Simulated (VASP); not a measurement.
# SiGe3 (P1) in VASP: single point with r2SCAN

Aim: the single point of SiGe3 with r2SCAN.

All numbers are computed with VASP 6.6.1; they aren't measurements. Logs are shortened: lines on timing, memory, paths and dates and some standing lists are left out, and cuts for length are marked.

### Step 1. The cell of the first run

The typed cell holds 4 atoms: a = 6.861 Å, b = 6.861 Å, c = 6.861 Å, α = 33.62°, β = 33.62°, γ = 33.62°.

### Step 2. Single point, r2SCAN

POSCAR

```
SiGe3
1.0
    1.9838896615      1.1453992301      6.4671925875
   -1.9838896615      1.1453992301      6.4671925875
    0.0000000000     -2.2907984603      6.4671925875
Si Ge
1 3
Direct
    0.9996662990     -0.0289014886      0.0344217389
    0.5034037133      0.5275582824      0.4608655429
    0.3658794183      0.3878710647      0.3719031760
    0.8807933393      0.8456941090      0.9038684240
```

INCAR.step1

```
SYSTEM = SiGe3
  PREC = Accurate
  ENCUT = 520
  ISMEAR = -1
  SIGMA = 0.146
  LREAL = .False.
  LASPH = .True.
  NELM = 60
  NBANDS = 31
  GGA = PE
  ALGO = Normal
  EDIFF = 1E-4
  LWAVE = .True.
  LCHARG = .False.
```

INCAR.step2

```
SYSTEM = SiGe3
  PREC = Accurate
  ENCUT = 520
  EDIFF = 1E-7
  ISMEAR = -1
  SIGMA = 0.146
  LREAL = .False.
  LASPH = .True.
  NELM = 60
  ALGO = Normal
  ISIF = 2
  LWAVE = .False.
  LCHARG = .False.
  METAGGA = R2SCAN
  LMIXTAU = .True.
  NBANDS = 31
  ISTART = 1
```

KPOINTS

```
Automatic mesh
0
Gamma
  4 4 4
  0 0 0
```

Potentials or basis: VASP PAW PBE potentials, release 64 (Si, Ge_d).

Run with:

```
$ cat potpaw_PBE.64/Si/POTCAR potpaw_PBE.64/Ge_d/POTCAR > POTCAR
$ cp INCAR.step1 INCAR
$ mpirun -np 1 vasp_std > vasp.out
$ cp INCAR.step2 INCAR
$ mpirun -np 1 vasp_std > vasp.out
```

OUTCAR:

```text
SYSTEM = SiGe3
   PREC = Accurate
   ENCUT = 520
   EDIFF = 1E-7
   ISMEAR = -1
   LREAL = .False.
   LASPH = .True.
   NELM = 60
   ISIF = 2
   METAGGA = R2SCAN
   ISTART = 1

 ion  position               nearest neighbor table
   1  1.000  0.971  0.034-   3 2.28   4 2.42   3 2.45   3 2.54
   2  0.503  0.528  0.461-   4 2.26   3 2.37   4 2.48   4 2.66
   3  0.366  0.388  0.372-   1 2.28   2 2.37   1 2.45   1 2.54
   4  0.881  0.846  0.904-   2 2.26   1 2.42   2 2.48   2 2.66

  LATTYP: Found a trigonal (rhomboedric) cell.
 ALAT       =     6.8609283300
 COS(alpha) =     0.8327757492

  Lattice vectors:

 A1 = (   1.9838896615,   1.1453992301,   6.4671925875)
 A2 = (  -1.9838896615,   1.1453992301,   6.4671925875)
 A3 = (   0.0000000000,  -2.2907984603,   6.4671925875)

Analysis of symmetry for initial positions (statically):
=====================================================================
 Subroutine PRICEL returns:
 Original cell was already a primitive cell.

 Routine SETGRP: Setting up the symmetry group for a
 trigonal (rhombohedral) supercell.

 Subroutine GETGRP returns: Found  1 space group operations
 (whereof  1 operations were pure point group operations)
 out of a pool of 12 trial point group operations.

The static configuration has the point symmetry C_1 .

Analysis of symmetry for dynamics (positions and initial velocities):
=====================================================================
 Subroutine PRICEL returns:
 Original cell was already a primitive cell.

 Routine SETGRP: Setting up the symmetry group for a
 trigonal (rhombohedral) supercell.

 Subroutine GETGRP returns: Found  1 space group operations
 (whereof  1 operations were pure point group operations)
 out of a pool of 12 trial point group operations.

The dynamic configuration has the point symmetry C_1 .

 Subroutine INISYM returns: Found  1 space group operations
 (whereof  1 operations are pure point group operations),
 and found     1 'primitive' translations

----------------------------------------------------------------------------------------

                                     Primitive cell

  volume of cell :      88.1742

  direct lattice vectors                    reciprocal lattice vectors
     1.983889661  1.145399230  6.467192587     0.252030145  0.145509672  0.051542200
    -1.983889661  1.145399230  6.467192587    -0.252030145  0.145509672  0.051542200
     0.000000000 -2.290798460  6.467192587     0.000000000 -0.291019345  0.051542200

  length of vectors
     6.860928330  6.860928330  6.860928330     0.295548401  0.295548401  0.295548401

  position of ions in fractional coordinates (direct lattice)
     0.999666299  0.971098511  0.034421739
     0.503403713  0.527558282  0.460865543
     0.365879418  0.387871065  0.371903176
     0.880793339  0.845694109  0.903868424

  ion indices of the primitive-cell ions
   primitive index   ion index
                 1           1
                 2           2
                 3           3
                 4           4

----------------------------------------------------------------------------------------

 KPOINTS: Automatic mesh

Automatic generation of k-mesh.
 Grid dimensions read from file:
 generate k-points for:    4    4    4

 Generating k-lattice:

  Cartesian coordinates                     Fractional coordinates (reciprocal lattice)
     0.063007536  0.036377418  0.012885550     0.250000000  0.000000000  0.000000000
    -0.063007536  0.036377418  0.012885550     0.000000000  0.250000000  0.000000000
     0.000000000 -0.072754836  0.012885550     0.000000000  0.000000000  0.250000000

  Length of vectors
     0.073887100  0.073887100  0.073887100

  Shift w.r.t. Gamma in fractional coordinates (k-lattice)
     0.000000000  0.000000000  0.000000000

 Subroutine IBZKPT returns following result:
 ===========================================

 Found     36 irreducible k-points:

 Following reciprocal coordinates:
            Coordinates               Weight
  0.000000  0.000000  0.000000      1.000000
  0.250000  0.000000 -0.000000      2.000000
  0.000000  0.250000 -0.000000      2.000000
  0.000000  0.000000  0.250000      2.000000
  0.500000  0.000000 -0.000000      1.000000
  0.000000  0.500000 -0.000000      1.000000
[... 16 lines left out ...]
  0.250000  0.250000  0.250000      2.000000
  0.500000  0.250000  0.250000      2.000000
 [... further k-points ...]
   k-points           NKPTS =     36   k-points in BZ     NKDIM =     36   number of bands    NBANDS=     31
   number of dos      NEDOS =    301   number of ions     NIONS =      4
   total plane-waves  NPLWV = 157464
   dimension x,y,z NGX =    54 NGY =   54 NGZ =   54
   dimension x,y,z NGXF=   108 NGYF=  108 NGZF=  108
   ions per type =               1   3
   NGX,Y,Z   is equivalent  to a cutoff of  13.08, 13.08, 13.08 a.u.
   NGXF,Y,Z  is equivalent  to a cutoff of  26.17, 26.17, 26.17 a.u.
 SYSTEM =  SiGe3
   PREC   = accura    normal or accurate (medium, high low for compatibility)
   ISTART =      1    job   : 0-new  1-cont  2-samecut
   ICHARG =      0    charge: 1-file 2-atom 10-const
   ISPIN  =      1    spin polarized calculation?
   LNONCOLLINEAR =      F non collinear calculations
   LSORBIT =      F    spin-orbit coupling
   LASPH  =      T    aspherical Exc in radial PAW
   ENCUT  =  520.0 eV  38.22 Ry    6.18 a.u.  12.76 12.76 12.76*2*pi/ulx,y,z
   NELM   =     60;   NELMIN=  2; NELMDL=  0     # of ELM steps
   EDIFF  = 0.1E-06   stopping-criterion for ELM
   LREAL  =      F    real-space projection
   EDIFFG = 0.1E-05   stopping-criterion for IOM
   NSW    =      0    number of steps for IOM
   IBRION =     -1    ionic relax: 0-MD 1-quasi-New 2-CG
   NFREE  =      0    steps in history (QN), initial steepest desc. (CG)
   ISIF   =      2    stress and relaxation
   ISYM   =      2    0-nonsym 1-usesym 2-fastsym
   POTIM  = 0.5000    time-step for ionic-motion
   TEBEG  =    0.0;   TEEND  =   0.0 temperature during run
   PSTRESS=    0.0 pullay stress
   NELECT =      46.0000    total number of electrons
   NUPDOWN=      -1.0000    fix difference up-down
   EMIN   =  10.00;   EMAX   =-10.00  energy-range for DOS
   EFERMI =   0.00;   METHOD = LEGACY
   ISMEAR =    -1;   SIGMA  =   0.15  broadening in eV -4-tet -1-fermi 0-gaus
   EFERMI_NEDOS =   21; number of points for ismear=-14 and -15
   IALGO  =     38    algorithm
   IMIX   =      4    mixing-type and parameters
     AMIX     =   0.40;   BMIX     =  1.00
     AMIX_MAG =   1.60;   BMIX_MAG =  1.00
  volume/ion in A,a.u.               =      22.04       148.76
  Fermi-wavevector in a.u.,A,eV,Ry     =   1.317893  2.490457 23.631185  1.736843
  Thomas-Fermi vector in A             =   2.447902
   LORBIT       =      0    0 simple, 1 ext, 2 COOP (PROOUT), +10 PAW based schemes
   METAGGA = R2SCAN    functional components
   LHFCALC =     F    Hartree Fock is set to
   AEXX    =    0.0000 exact exchange contribution
   IVDW    =     0    specifies the selected vdW correction
   LEPSILON=     F    determine dielectric tensor
   LRPA    =     F    only Hartree local field effects (RPA)
 non-spin polarized calculation
  energy-cutoff  :      520.00
  volume of cell :       88.17
 maximum number of plane-waves:      2425
 NGX is ok and might be reduce to    54
   NGX = 25   NGY = 25   NGZ = 25

 number of electron      46.0000000 magnetization

 Free energy of the ion-electron system (eV)
  ---------------------------------------------------
  ext. energy  EPLUGINS =         0.00000000
  ---------------------------------------------------
  free energy    TOTEN  =       -49.61027374 eV

  energy without entropy =      -49.57112683  energy(sigma->0) =      -49.59070029

 E-fermi :   5.4747     XC(G=0): -10.5830

 val. band max:        5.4436680758   @ k =   0.2500   0.2500   0.2500
 cond. band min:       5.4896544062   @ k =   0.5000   0.0000   0.5000
 fundamental gap:      0.0459863305
 Fermi energy:         5.4746901930

 k-point     1 :       0.0000    0.0000    0.0000
  band No.  band energies     occupation
      1     -20.4835      2.00000
      2     -20.4314      2.00000
      3     -20.3605      2.00000
      4     -20.3367      2.00000
      5     -20.3251      2.00000
      6     -20.2502      2.00000
[... 23 lines left out ...]
     30       9.6112      0.00000
     31      12.3273      0.00000

 k-point     2 :       0.2500    0.0000   -0.0000
  band No.  band energies     occupation
      1     -20.4948      2.00000
      2     -20.4356      2.00000
      3     -20.3646      2.00000
      4     -20.3230      2.00000
      5     -20.3082      2.00000
      6     -20.2454      2.00000
[... 23 lines left out ...]
     30      11.0673      0.00000
     31      12.1572      0.00000

 k-point     3 :       0.0000    0.2500   -0.0000
  band No.  band energies     occupation
      1     -20.4831      2.00000
      2     -20.4328      2.00000
      3     -20.3528      2.00000
      4     -20.3231      2.00000
      5     -20.3117      2.00000
      6     -20.2509      2.00000
[... 23 lines left out ...]
     30      11.1611      0.00000
     31      11.9330      0.00000

 k-point     4 :       0.0000    0.0000    0.2500
  band No.  band energies     occupation
      1     -20.4931      2.00000
      2     -20.4309      2.00000
      3     -20.3806      2.00000
      4     -20.3178      2.00000
      5     -20.3113      2.00000
      6     -20.2416      2.00000
[... 23 lines left out ...]
     30      10.8485      0.00000
     31      12.2058      0.00000

 k-point     5 :       0.5000    0.0000   -0.0000
  band No.  band energies     occupation
      1     -20.4979      2.00000
      2     -20.4418      2.00000
      3     -20.3603      2.00000
      4     -20.3300      2.00000
      5     -20.2970      2.00000
      6     -20.2436      2.00000
[... 23 lines left out ...]
     30      11.5170      0.00000
     31      11.8786      0.00000
[... 542 lines left out ...]
     30      14.8484      0.00000
     31      15.2071      0.00000

 k-point    22 :       0.0000    0.5000    0.5000
  band No.  band energies     occupation
      1     -20.4975      2.00000
      2     -20.4410      2.00000
      3     -20.3608      2.00000
      4     -20.3319      2.00000
      5     -20.2977      2.00000
      6     -20.2413      2.00000
[... 23 lines left out ...]
     30      15.1196      0.00000
     31      15.3469      0.00000

 k-point    23 :       0.2500    0.2500    0.2500
  band No.  band energies     occupation
      1     -20.4837      2.00000
      2     -20.4313      2.00000
      3     -20.3611      2.00000
      4     -20.3362      2.00000
      5     -20.3247      2.00000
      6     -20.2503      2.00000
[... 23 lines left out ...]
     30       9.8329      0.00000
     31      12.8063      0.00000

 k-point    24 :       0.5000    0.2500    0.2500
  band No.  band energies     occupation
      1     -20.4950      2.00000
      2     -20.4353      2.00000
      3     -20.3653      2.00000
      4     -20.3228      2.00000
      5     -20.3076      2.00000
      6     -20.2458      2.00000
[... 23 lines left out ...]
     30      11.2206      0.00000
     31      11.5546      0.00000

 [... further k-points ...]
[... 5 lines left out ...]
  --------------------------------------------------------------------------------------
  -------------------------------------------------------------------------------------
  Total        0.0863987      1.9926968      1.0340888     -0.1738380      0.9780309      0.5652709
  in kB        1.5699150     36.2084864     18.7900091     -3.1587392     17.7714034     10.2713088
  external PRESSURE =      18.8561368 kB  Pullay stress =       0.0000000 kB

 VOLUME and BASIS-vectors are now :
 -----------------------------------------------------------------------------
  energy-cutoff  :      520.00
  volume of cell :       88.17
      direct lattice vectors                 reciprocal lattice vectors
     1.983889661  1.145399230  6.467192587     0.252030145  0.145509672  0.051542200
    -1.983889661  1.145399230  6.467192587    -0.252030145  0.145509672  0.051542200
     0.000000000 -2.290798460  6.467192587     0.000000000 -0.291019345  0.051542200

 POSITION                                       TOTAL-FORCE (eV/Angst)
 -----------------------------------------------------------------------------------
      0.05668      2.17846     12.96793        -1.421921      1.366763     -0.425841
     -0.04792      0.12511      9.64794         0.600818     -2.594067      0.514756
     -0.04363      0.01139      7.27982         1.426122     -1.322712     -0.554530
      0.06963     -0.09306     17.01102        -0.605020      2.550016      0.465616
 -----------------------------------------------------------------------------------
    total drift:                                0.000260      0.000256      0.001048

  FREE ENERGIE OF THE ION-ELECTRON SYSTEM (eV)
  ---------------------------------------------------
  free  energy   TOTEN  =       -49.6102737446 eV

  energy  without entropy=      -49.5711268317  energy(sigma->0) =      -49.59070029
```

Run time: 11 min. Hardware: 1 thread of Intel Xeon 6975P-C (Granite Rapids), shared host; peak memory 0.44 GiB.

Results:

* Free energy: -49.6103 eV
* Pressure: 1.9 GPa
* Largest force: 2.712 eV/Å
* Band gap on the k mesh: zero (band 23 reaches 5.67 eV, above the bottom of band 24 at 5.49 eV)

Forces in eV/Å, atoms in the order of the input:
```
Si  -1.422  1.367 -0.426
Ge   0.601 -2.594  0.515
Ge   1.426 -1.323 -0.555
Ge  -0.605  2.550  0.466
```

Levels at points of the mesh, in eV from the Fermi level:
| k point | band 21 | band 22 | band 23 | band 24 | band 25 | band 26 |
| --- | --- | --- | --- | --- | --- | --- |
| (0.00, 0.00, 0.00) | -0.65 | -0.36 | 0.19 | 0.30 | 0.79 | 1.72 |
| (0.50, 0.00, 0.00) | -4.41 | -3.06 | -2.51 | 0.81 | 1.19 | 4.08 |
| (0.00, 0.50, 0.00) | -4.03 | -2.99 | -2.86 | 0.98 | 1.30 | 3.83 |
| (0.00, 0.00, 0.50) | -4.06 | -3.27 | -2.48 | 0.71 | 1.87 | 3.86 |
| (0.50, 0.50, 0.00) | -3.71 | -2.11 | -1.69 | 0.15 | 0.51 | 0.70 |
| (0.50, 0.00, 0.50) | -3.66 | -2.18 | -1.78 | 0.02 | 0.52 | 0.75 |
| (0.00, 0.50, 0.50) | -3.63 | -2.04 | -1.59 | 0.18 | 0.22 | 0.53 |
| (0.50, 0.50, 0.50) | -1.84 | -1.01 | -0.27 | 0.71 | 0.92 | 2.42 |

Caveat: the k points lie up to 0.46 Å⁻¹ apart; the PAW data sets were made with another functional, which shifts forces and pressure a little.
